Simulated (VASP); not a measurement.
# YH3O3 (P6_3/m) in VASP: electric field gradients with r2SCAN

Aim: the electric field gradients of YH3O3 with r2SCAN.

Everything below comes from runs of VASP 6.6.1. Logs are shortened: lines on timing, memory, paths and dates and some standing lists are left out, and cuts for length are marked.

## 1. The cell of the first run

The structure is hexagonal, space group P6_3/m (No. 176). The conventional cell has a = 6.261 Å, b = 6.261 Å, c = 3.544 Å, α = 90.00°, β = 90.00°, γ = 120.00°. Within 3.2 Å of Y (site symmetry -6) lie 9 O at 2.41 to 2.45 Å and 12 H at 2.76 to 3.16 Å. Within 1.3 Å of H (site symmetry m) lie 1 O at 0.97 Å. O (site symmetry m) has 1 H at 0.97 Å within 1.3 Å.

## 2. Electric field gradients, r2SCAN

POSCAR

```
YH3O3
1.0
    6.2610021421      0.0000000000      0.0000000000
   -3.1305010710      5.4221869082      0.0000000000
    0.0000000000      0.0000000000      3.5440000000
Y H O
2 6 6
Direct
    0.3333333333      0.6666666667      0.2500000000
    0.6666666667      0.3333333333      0.7500000000
    0.2753695697      0.1351331408      0.2500000000
    0.1402364289      0.2753695697      0.7500000000
    0.8648668592      0.1402364289      0.2500000000
    0.7246304303      0.8648668592      0.7500000000
    0.8597635711      0.7246304303      0.2500000000
    0.1351331408      0.8597635711      0.7500000000
    0.3947376769      0.3102947034      0.2500000000
    0.0844429735      0.3947376769      0.7500000000
    0.6897052966      0.0844429735      0.2500000000
    0.6052623231      0.6897052966      0.7500000000
    0.9155570265      0.6052623231      0.2500000000
    0.3102947034      0.9155570265      0.7500000000
```

INCAR.step1

```
SYSTEM = YH3O3
ALGO = Normal
EDIFF = 1E-4
ENCUT = 520
GGA = PE
ISMEAR = -1
LASPH = .True.
LCHARG = .False.
LREAL = .False.
LWAVE = .True.
NBANDS = 45
NELM = 80
PREC = Accurate
SIGMA = 0.02
```

INCAR.step2

```
SYSTEM = YH3O3
ALGO = Normal
EDIFF = 1E-8
ENCUT = 520
ISIF = 2
ISMEAR = -1
ISTART = 1
LASPH = .True.
LCHARG = .False.
LEFG = .True.
LMIXTAU = .True.
LREAL = .False.
LWAVE = .False.
METAGGA = R2SCAN
NBANDS = 45
NELM = 80
PREC = Accurate
SIGMA = 0.02
```

KPOINTS

```
k-points
0
Gamma
  5 5 7
  0 0 0
```

Potentials or basis: VASP PAW PBE potentials, release 64 (Y_sv, H, O).

Command:

```sh
cat potpaw_PBE.64/Y_sv/POTCAR potpaw_PBE.64/H/POTCAR potpaw_PBE.64/O/POTCAR > POTCAR
cp INCAR.step1 INCAR
mpirun -np 1 vasp_std > vasp.out
cp INCAR.step2 INCAR
mpirun -np 1 vasp_std > vasp.out
```

OUTCAR:

```text
SYSTEM = YH3O3
   EDIFF = 1E-8
   ENCUT = 520
   ISIF = 2
   ISMEAR = -1
   ISTART = 1
   LASPH = .True.
   LREAL = .False.
   METAGGA = R2SCAN
   NELM = 80
   PREC = Accurate

 ion  position               nearest neighbor table
   1  0.333  0.667  0.250-  14 2.41  14 2.41  10 2.41  10 2.41  12 2.41  12 2.41  13 2.45  11 2.45
                             9 2.45   2 4.03   2 4.03   2 4.03   2 4.03   2 4.03   2 4.03
   2  0.667  0.333  0.750-  11 2.41  11 2.41  13 2.41  13 2.41   9 2.41   9 2.41  10 2.45  14 2.45
                            12 2.45   1 4.03   1 4.03   1 4.03   1 4.03   1 4.03   1 4.03
   3  0.275  0.135  0.250-   9 0.97
   4  0.140  0.275  0.750-  10 0.97
   5  0.865  0.140  0.250-  11 0.97
   6  0.725  0.865  0.750-  12 0.97
   7  0.860  0.725  0.250-  13 0.97
   8  0.135  0.860  0.750-  14 0.97
   9  0.395  0.310  0.250-   3 0.97   2 2.41   2 2.41   1 2.45
  10  0.084  0.395  0.750-   4 0.97   1 2.41   1 2.41   2 2.45
  11  0.690  0.084  0.250-   5 0.97   2 2.41   2 2.41   1 2.45
  12  0.605  0.690  0.750-   6 0.97   1 2.41   1 2.41   2 2.45
  13  0.916  0.605  0.250-   7 0.97   2 2.41   2 2.41   1 2.45
  14  0.310  0.916  0.750-   8 0.97   1 2.41   1 2.41   2 2.45

  LATTYP: Found a hexagonal cell.
 ALAT       =     6.2610021421
 C/A-ratio  =     0.5660435693

  Lattice vectors:

 A1 = (   6.2610021421,   0.0000000000,   0.0000000000)
 A2 = (  -3.1305010710,   5.4221869082,   0.0000000000)
 A3 = (   0.0000000000,   0.0000000000,   3.5440000000)

Analysis of symmetry for initial positions (statically):
=====================================================================
 Subroutine PRICEL returns:
 Original cell was already a primitive cell.

 Routine SETGRP: Setting up the symmetry group for a
 hexagonal supercell.

 Subroutine GETGRP returns: Found 12 space group operations
 (whereof  6 operations were pure point group operations)
 out of a pool of 24 trial point group operations.

The static configuration has the point symmetry S_6 .
 The point group associated with its full space group is C_6h.

Analysis of symmetry for dynamics (positions and initial velocities):
=====================================================================
 Subroutine PRICEL returns:
 Original cell was already a primitive cell.

 Routine SETGRP: Setting up the symmetry group for a
 hexagonal supercell.

 Subroutine GETGRP returns: Found 12 space group operations
 (whereof  6 operations were pure point group operations)
 out of a pool of 24 trial point group operations.

The dynamic configuration has the point symmetry S_6 .
 The point group associated with its full space group is C_6h.

 Subroutine INISYM returns: Found 12 space group operations
 (whereof  6 operations are pure point group operations),
 and found     1 'primitive' translations

----------------------------------------------------------------------------------------

                                     Primitive cell

  volume of cell :     120.3129

  direct lattice vectors                    reciprocal lattice vectors
     6.261002142  0.000000000  0.000000000     0.159718840  0.092213715  0.000000000
    -3.130501071  5.422186908  0.000000000     0.000000000  0.184427431  0.000000000
     0.000000000  0.000000000  3.544000000     0.000000000  0.000000000  0.282167043

  length of vectors
     6.261002142  6.261002142  3.544000000     0.184427431  0.184427431  0.282167043

  position of ions in fractional coordinates (direct lattice)
     0.333333333  0.666666667  0.250000000
     0.666666667  0.333333333  0.750000000
     0.275369570  0.135133141  0.250000000
     0.140236429  0.275369570  0.750000000
     0.864866859  0.140236429  0.250000000
[... 120 lines left out ...]
   AEXX    =    0.0000 exact exchange contribution
   IVDW    =     0    specifies the selected vdW correction
   LEPSILON=     F    determine dielectric tensor
   LRPA    =     F    only Hartree local field effects (RPA)
 non-spin polarized calculation
  energy-cutoff  :      520.00
  volume of cell :      120.31
 maximum number of plane-waves:      3283
 NGX is ok and might be reduce to    48
   NGX = 23   NGY = 23   NGZ = 13

 number of electron      64.0000002 magnetization

 Free energy of the ion-electron system (eV)
  ---------------------------------------------------
  ext. energy  EPLUGINS =         0.00000000
  ---------------------------------------------------
  free energy    TOTEN  =      -126.67800823 eV

  energy without entropy =     -126.67800823  energy(sigma->0) =     -126.67800823

 E-fermi :   1.4772     XC(G=0): -10.8326

 val. band max:        0.9285999646   @ k =   0.0000   0.0000   0.0000
 cond. band min:       5.2896287664   @ k =   0.0000   0.0000   0.0000
 fundamental gap:      4.3610288018
 Fermi energy:         1.4772059876

 k-point     1 :       0.0000    0.0000    0.0000
  band No.  band energies     occupation
      1     -40.1424      2.00000
      2     -40.1177      2.00000
      3     -20.1673      2.00000
      4     -20.1673      2.00000
      5     -19.7750      2.00000
      6     -19.7749      2.00000
[... 929 lines left out ...]
     43      10.1868      0.00000
     44      10.5327      0.00000
 [bands above 44 left out]

------------------------ aborting loop because EDIFF is reached ----------------------------------------

  FORCE on cell =-STRESS in cart. coord.  units (eV):
  Direction    XX          YY          ZZ          XY          YZ          ZX
  --------------------------------------------------------------------------------------
  -------------------------------------------------------------------------------------
  Total       -0.7962234     -0.7962234     -0.5488319     -0.0000171      0.0000000      0.0000000
  in kB      -10.6031151    -10.6031151     -7.3086620     -0.0002271      0.0000000      0.0000000
  external PRESSURE =      -9.5049640 kB  Pullay stress =       0.0000000 kB

 VOLUME and BASIS-vectors are now :
 -----------------------------------------------------------------------------
  energy-cutoff  :      520.00
  volume of cell :      120.31
      direct lattice vectors                 reciprocal lattice vectors
     6.261002142  0.000000000  0.000000000     0.159718840  0.092213715  0.000000000
    -3.130501071  5.422186908  0.000000000     0.000000000  0.184427431  0.000000000
     0.000000000  0.000000000  3.544000000     0.000000000  0.000000000  0.282167043

 POSITION                                       TOTAL-FORCE (eV/Angst)
 -----------------------------------------------------------------------------------
     -0.00000      3.61479      0.88600        -0.000000      0.000000     -0.000000
      3.13050      1.80740      2.65800        -0.000000     -0.000000      0.000000
      1.30106      0.73272      0.88600         0.044484      0.230718     -0.000000
      0.01598      1.49311      2.65800        -0.177565      0.153884      0.000000
      4.97592      0.76039      0.88600        -0.222050     -0.076834      0.000000
      1.82945      4.68947      2.65800        -0.044484     -0.230718      0.000000
      3.11453      3.92908      0.88600         0.177565     -0.153884     -0.000000
     -1.84542      4.66180      2.65800         0.222050      0.076834     -0.000000
      1.50008      1.68248      0.88600        -0.032917     -0.204206     -0.000000
     -0.70703      2.14034      2.65800         0.160389     -0.130610      0.000000
      4.05390      0.45787      0.88600         0.193306      0.073596     -0.000000
      1.63043      3.73971      2.65800         0.032917      0.204206      0.000000
      3.83753      3.28185      0.88600        -0.160389      0.130610     -0.000000
     -0.92340      4.96432      2.65800        -0.193306     -0.073596     -0.000000
 -----------------------------------------------------------------------------------
    total drift:                                0.000000     -0.000000      0.000000

  FREE ENERGIE OF THE ION-ELECTRON SYSTEM (eV)
  ---------------------------------------------------
  free  energy   TOTEN  =      -126.6780082306 eV

  energy  without entropy=     -126.6780082306  energy(sigma->0) =     -126.67800823

 Electric field gradients (V/A^2)
---------------------------------------------------------------------
 ion       V_xx      V_yy      V_zz      V_xy      V_xz      V_yz
---------------------------------------------------------------------
   1      19.803    19.804   -39.606     0.001    -0.000     0.000
   2      19.803    19.804   -39.606     0.001     0.000    -0.000
   3     -18.014    39.756   -21.742    13.789    -0.000     0.000
   4      13.372     8.369   -21.742   -31.908     0.000     0.000
   5      37.253   -15.512   -21.741    18.121     0.000    -0.000
   6     -18.014    39.756   -21.742    13.789     0.000    -0.000
   7      13.372     8.369   -21.742   -31.908    -0.000    -0.000
   8      37.253   -15.512   -21.741    18.121    -0.000     0.000
   9     -47.717   113.684   -65.967    47.054    -0.000     0.000
  10      32.584    33.383   -65.967   -93.416     0.000     0.000
  11     114.084   -48.117   -65.967    46.361     0.000    -0.000
  12     -47.717   113.684   -65.967    47.054     0.000    -0.000
  13      32.584    33.383   -65.967   -93.416    -0.000    -0.000
  14     114.084   -48.117   -65.967    46.361    -0.000     0.000
---------------------------------------------------------------------

 Electric field gradients after diagonalization (V/A^2)
 (convention: |V_zz| > |V_xx| > |V_yy|)
----------------------------------------------------------------------
 ion       V_xx      V_yy      V_zz     asymmetry (V_yy - V_xx)/ V_zz
----------------------------------------------------------------------
   1      19.804    19.802   -39.606       0.000
   2      19.804    19.802   -39.606       0.000
   3     -21.742   -21.136    42.878       0.014
   4     -21.742   -21.135    42.877       0.014
   5     -21.741   -21.136    42.877       0.014
   6     -21.742   -21.136    42.878       0.014
   7     -21.742   -21.135    42.877       0.014
   8     -21.741   -21.136    42.877       0.014
   9     -65.967   -60.433   126.400       0.044
  10     -65.967   -60.433   126.400       0.044
  11     -65.967   -60.433   126.400       0.044
  12     -65.967   -60.433   126.400       0.044
  13     -65.967   -60.433   126.400       0.044
  14     -65.967   -60.433   126.400       0.044
----------------------------------------------------------------------

           NMR quadrupolar parameters

 Cq : quadrupolar parameter    Cq=e*Q*V_zz/h
 eta: asymmetry parameters     (V_yy - V_xx)/ V_zz
 Q  : nuclear electric quadrupole moment in mb (millibarn)
----------------------------------------------------------------------
 ion       Cq(MHz)       eta       Q (mb)
----------------------------------------------------------------------
   1      -0.096       0.000       1.000
   2      -0.096       0.000       1.000
   3       0.104       0.014       1.000
   4       0.104       0.014       1.000
   5       0.104       0.014       1.000
   6       0.104       0.014       1.000
   7       0.104       0.014       1.000
   8       0.104       0.014       1.000
   9       0.306       0.044       1.000
  10       0.306       0.044       1.000
  11       0.306       0.044       1.000
  12       0.306       0.044       1.000
  13       0.306       0.044       1.000
  14       0.306       0.044       1.000
----------------------------------------------------------------------
```

It took 7.5 min on 1 thread of Intel Xeon Platinum 8259CL at 2.50GHz (Skylake/Cascade Lake), shared host; peak memory 0.32 GiB.

Results:

| Quantity | Value |
| --- | --- |
| Free energy | -126.6780 eV |
| Pressure | -1.0 GPa |
| Largest force | 0.235 eV/Å |
| Band gap on the k mesh | 4.36 eV |
| Largest electric field gradient by atom | Y -39.6; H +42.9; O +126.4 V/Å² |

Forces in eV/Å, atoms in the order of the input:
```
Y    0.000  0.000  0.000
Y    0.000  0.000  0.000
H    0.044  0.231  0.000
H   -0.178  0.154  0.000
H   -0.222 -0.077  0.000
H   -0.044 -0.231  0.000
H    0.178 -0.154  0.000
H    0.222  0.077  0.000
O   -0.033 -0.204  0.000
O    0.160 -0.131  0.000
O    0.193  0.074  0.000
O    0.033  0.204  0.000
O   -0.160  0.131  0.000
O   -0.193 -0.074  0.000
```

Stress tensor (GPa, compression positive):
```
-1.06  0.00  0.00
 0.00 -1.06  0.00
 0.00  0.00 -0.73
```

Levels at points of the mesh, in eV from the valence-band top:
```
           k point  band 30  band 31  band 32  band 33  band 34  band 35
(0.00, 0.00, 0.00)    -0.77    -0.77     0.00     4.36     6.12     6.77
```

Electric field gradients, principal values (V/Å²):
| atom | least | middle | greatest (by size) |
| --- | --- | --- | --- |
| 1 Y | 19.802 | 19.804 | -39.606 |
| 2 Y | 19.802 | 19.804 | -39.606 |
| 3 H | -21.136 | -21.742 | 42.878 |
| 4 H | -21.135 | -21.742 | 42.877 |
| 5 H | -21.136 | -21.741 | 42.877 |
| 6 H | -21.136 | -21.742 | 42.878 |
| 7 H | -21.135 | -21.742 | 42.877 |
| 8 H | -21.136 | -21.741 | 42.877 |
| 9 O | -60.433 | -65.967 | 126.400 |
| 10 O | -60.433 | -65.967 | 126.400 |
| 11 O | -60.433 | -65.967 | 126.400 |
| 12 O | -60.433 | -65.967 | 126.400 |
| 13 O | -60.433 | -65.967 | 126.400 |
| 14 O | -60.433 | -65.967 | 126.400 |

Caveat: without QUAD_EFG the Cq values of the log hold for a quadrupole moment of 1 mb, not for the nuclei; the PAW data sets were made with another functional, which shifts forces and pressure a little; an odd mesh through Γ misses points on the zone boundary, where band edges can lie.
